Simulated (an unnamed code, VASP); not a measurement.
## TiSO: VASP beside the unnamed code

The input POSCAR:

```
TiSO
1.0
    3.1667696418      0.0000000000      0.0000000000
   -1.5833848209      2.7425029577      0.0000000000
    0.0000000000      0.0000000000     29.5360470112
Ti O S
1 1 1
Direct
    0.0000000000      0.0000000000      0.3136102055
    0.3333333333      0.6666666667      0.3402049802
    0.6666666667      0.3333333333      0.2603220375
```

The input INCAR.step1:

```
SYSTEM = TiSO
PREC     = Accurate       ! precision mode
ENCUT    = 520            ! plane-wave cutoff, eV
EDIFF    = 1E-5           ! SCF threshold, eV
ISMEAR   = 0              ! smearing method
SIGMA    = 0.01           ! smearing width, eV
LREAL    = .FALSE.        ! projectors in reciprocal space
LASPH    = .TRUE.         ! aspherical terms in the spheres
NELM     = 120            ! most SCF steps
ALGO     = Normal         ! electronic algorithm
ISIF     = 2              ! what is computed and relaxed
LWAVE    = .TRUE.         ! write WAVECAR
LCHARG   = .FALSE.        ! write CHGCAR
LDIPOL   = .TRUE.       
IDIPOL   = 3            
DIPOL    = 0.5 0.5 0.305
NBANDS   = 19             ! bands
GGA      = PE             ! functional
GGA_COMPAT= .FALSE.      
NELMDL   = -8
```

File INCAR.step2:

```
SYSTEM = TiSO
PREC     = Accurate       ! precision mode
ENCUT    = 520            ! plane-wave cutoff, eV
EDIFF    = 1E-6           ! SCF threshold, eV
ISMEAR   = 0              ! smearing method
SIGMA    = 0.01           ! smearing width, eV
LREAL    = .FALSE.        ! projectors in reciprocal space
LASPH    = .TRUE.         ! aspherical terms in the spheres
NELM     = 120            ! most SCF steps
ALGO     = Normal         ! electronic algorithm
ISIF     = 2              ! what is computed and relaxed
LWAVE    = .FALSE.        ! write WAVECAR
LCHARG   = .FALSE.        ! write CHGCAR
LDIPOL   = .TRUE.       
IDIPOL   = 3            
DIPOL    = 0.5 0.5 0.305
GGA      = PE             ! functional
LHFCALC  = .TRUE.         ! exact exchange
HFSCREEN = 0.2079         ! screening, 1/A
PRECFOCK = Normal       
NBANDS   = 19             ! bands
ISTART   = 1            
GGA_COMPAT= .FALSE.
```

Contents of KPOINTS:

```
Automatic mesh
0
G
  6 6 1
  0 0 0
```

Input for the unnamed code:

```yaml
crystal:
  lattice:
    - [3.1667696418, 0.0, 0.0]
    - [-1.5833848209, 2.7425029577, 0.0]
    - [0.0, 0.0, 29.5360470112]
  atoms:
    - { symbol: Ti, position: [0.0, 0.0, 0.3136102055] }
    - { symbol: O, position: [0.3333333333, 0.6666666667, 0.3402049802] }
    - { symbol: S, position: [0.6666666667, 0.3333333333, 0.2603220375] }
  periodic: [true, true, false]
kpoints:
  mp_grid: { grid: [6, 6, 1] }
hamiltonian:
  xc: hse06
scf:
  occupations: { method: fixed }
  n_extra_bands: 4
output:
  forces: true
  stress: true
  eigenvalues: true
  write_density: true
  write_potential: true
  elf: true
  volumetric_format: npy
```

Alike in both runs: task single point; functional HSE06; k mesh 6 × 6 × 1; no spin polarisation.

|  | VASP | unnamed code |
| --- | --- | --- |
| version | VASP 6.6.1 | unnamed code |
| potentials or method | VASP PAW PBE potentials, release 64 (Ti_sv, O, S) | plane waves, PAW |
| plane-wave cutoff (eV) | 520 | 420 |
| occupations | gaussian, width 0.01 eV | fixed |
| valence electrons in the cell | 24 | 24 |

The unnamed code gave:

| Property | Result |
| --- | --- |
| gap on the k mesh at the Fermi level (eV) | 1.44 |
| rms of the force components (eV/Å) | 0.128 |

Question: Which values does VASP return?

Answer: gap on the k mesh at the Fermi level (eV): 1.43; rms of the force components (eV/Å): 0.133.

Atom by atom the forces differ by 0.017 eV/Å (rms over components). The unnamed code's warnings: stress exchange threshold loose, stress scf threshold loose, xc potential rough in thin density.

Time and hardware:

- unnamed code: 114 s of wall time on 4 threads of an Arm Neoverse N1, started by `dft run input.yaml --threads 4 --pin off --max-ram 4608MiB --backend cpu --events-out ev --progress --plain --runs-dir out`.

Each time is that of a single run on a host shared with other jobs, which can slow it. A run may also have computed things that aren't shown. The unnamed code was a development build. These times show the scale of the cost.
